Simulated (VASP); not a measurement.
Set up this calculation in VASP 6.6.1, as the native input.

- Task: single point
- Functional: LDA
- Potentials or basis: VASP PAW LDA potentials, release 64 (Hf_pv, O)
- Cutoff: 600 eV
- k mesh: 4 × 4 × 4
- Occupations: gaussian, width 0.1 eV
- Spin: no spin polarisation
- Dipole correction: no
- Further INCAR settings: ALGO = Normal; EDIFF = 1e-06; NBANDS = 56

The structure of HfO2 lies in POSCAR:

```
HfO2
1.0
    5.0941750100      0.0000000000      0.0000000000
    0.0000000000      5.1506447000      0.0000000000
   -0.8761689800      0.0000000000      5.2029535000
Hf O
4 8
Direct
    0.2761357800      0.4580646800      0.7079073300
    0.7238642200      0.9580646800      0.7920926700
    0.7238642200      0.5419353200      0.2920926700
    0.2761357800      0.0419353200      0.2079073300
    0.4479978200      0.7425259500      0.9785779900
    0.5520021800      0.2425259500      0.5214220100
    0.5520021800      0.2574740500      0.0214220100
    0.4479978200      0.7574740500      0.4785779900
    0.0683607800      0.3307588800      0.3462527800
    0.9316392200      0.8307588800      0.1537472200
    0.9316392200      0.6692411200      0.6537472200
    0.0683607800      0.1692411200      0.8462527800
```

One way to write it, as run:

INCAR

```
SYSTEM = HfO2
PREC = Accurate ; ENCUT = 600
EDIFF = 1E-6 ; ISMEAR = 0
SIGMA = 0.1 ; LREAL = .False.
LASPH = .True. ; NELM = 120
ALGO = Normal ; ISIF = 2
LWAVE = .False. ; LCHARG = .True.
LELF = .True. ; LVHAR = .True.
NBANDS = 56 ; GGA_COMPAT = .False.
```

KPOINTS

```
regular mesh
0
Gamma
  4 4 4
  0 0 0
```

Potentials or basis: VASP PAW LDA potentials, release 64 (Hf_pv, O).

The run is started by

```bash
$ cat potpaw_LDA.64/Hf_pv/POTCAR potpaw_LDA.64/O/POTCAR > POTCAR
$ mpirun -np 1 vasp_std > vasp.out
```

It gave:

* Pressure: -7.4 GPa
* Largest force: 0.094 eV/Å
* Band gap on the k mesh: 3.90 eV (least direct gap 3.99 eV)

Caveat: the cell stands under tension; spin-orbit coupling is left out, which moves the levels of the heavy elements.

Run time: 6.1 min on 1 thread of Oxide Virtual Turin-like Processor, with other jobs on the host, peak memory 0.31 GiB.
